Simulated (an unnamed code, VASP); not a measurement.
# Two plane-wave programs on NbN

Contents of INCAR:

```
SYSTEM = NbN
ALGO     = Normal         ! electronic algorithm
EDIFF    = 1E-8           ! SCF threshold, eV
ENCUT    = 520            ! plane-wave cutoff, eV
GGA      = CA             ! functional
GGA_COMPAT= .False.      
ISIF     = 2              ! what is computed and relaxed
ISMEAR   = -1             ! smearing method
LASPH    = .True.         ! aspherical terms in the spheres
LCHARG   = .False.        ! write CHGCAR
LEFG     = .True.       
LREAL    = .False.        ! projectors in reciprocal space
LWAVE    = .False.        ! write WAVECAR
NBANDS   = 16             ! bands
NELM     = 120            ! most SCF steps
PREC     = Accurate       ! precision mode
SIGMA    = 0.08           ! smearing width, eV
```

File KPOINTS:

```
k-points
0
Gamma
  13 13 13
  0 0 0
```

File POSCAR:

```
NbN
1.0
    0.0000000000      2.1945000000      2.1506100000
    2.1945000000      0.0000000000      2.1506100000
    2.1945000000      2.1945000000      0.0000000000
Nb N
1 1
Direct
    0.5000000000      0.5000000000      0.5000000000
    0.0000000000      0.0000000000      0.0000000000
```

Input for the unnamed code:

```yaml
crystal:
  lattice:
    - [0.0, 2.1945, 2.15061]
    - [2.1945, 0.0, 2.15061]
    - [2.1945, 2.1945, 0.0]
  atoms:
    - { symbol: Nb, position: [0.5, 0.5, 0.5] }
    - { symbol: "N", position: [0.0, 0.0, 0.0] }
kpoints:
  mp_grid: { grid: [13, 13, 13] }
scf:
  occupations: { method: fermi_dirac, width: 0.08 }
hamiltonian:
  xc: lda
  pseudopotentials: { kind: paw }
output:
  forces: true
  stress: true
  eigenvalues: true
  efg: { contact_densities: true }
```

Change from the starting cell: zz strain of -2 %, PAW files.

Alike in both runs: task electric field gradients; functional LDA; k mesh 13 × 13 × 13; occupations fermi-dirac, width 0.08 eV; no spin polarisation.

|  | VASP | unnamed code |
| --- | --- | --- |
| version | VASP 6.6.1 | unnamed code |
| potentials or method | VASP PAW LDA potentials, release 64 (Nb_sv, N) | PAW with the unnamed code's default frozen-core files, scalar-relativistic |
| plane-wave cutoff (eV) | 520 | 420 |
| valence electrons in the cell | 18 | 18 |

|  | VASP | unnamed code | unnamed code less VASP |
| --- | --- | --- | --- |
| pressure (GPa) | -0.6 | -0.6 | -0.03 |
| traceless stress, the component that is largest in VASP (GPa) | 9.20 | 9.18 | -0.017 |
| size of Vzz on the site where it differs most (V/Å²) | 40.9 | 39.1 | -1.76 |

LDA's correlation is that of Perdew and Zunger in VASP and of Perdew and Wang (1992) in the unnamed code.

Run times:

|  | unnamed code | VASP |
| --- | --- | --- |
| wall time | 2.8 s | not given |
| run on | 1 thread | 1 core |
| processor | Intel Xeon 6975P-C (Granite Rapids) | Intel Xeon 8259CL |
| launch command | `dft run input.yaml --threads 1 --pin off --max-ram 3072MiB --backend cpu --events-out ev --progress --plain --runs-dir out` | `mpirun -np 1 vasp_std > vasp.out` |

Each time is that of a single run on a shared host, so it is rough. A run may also have computed things that aren't shown. The unnamed code was a development build.
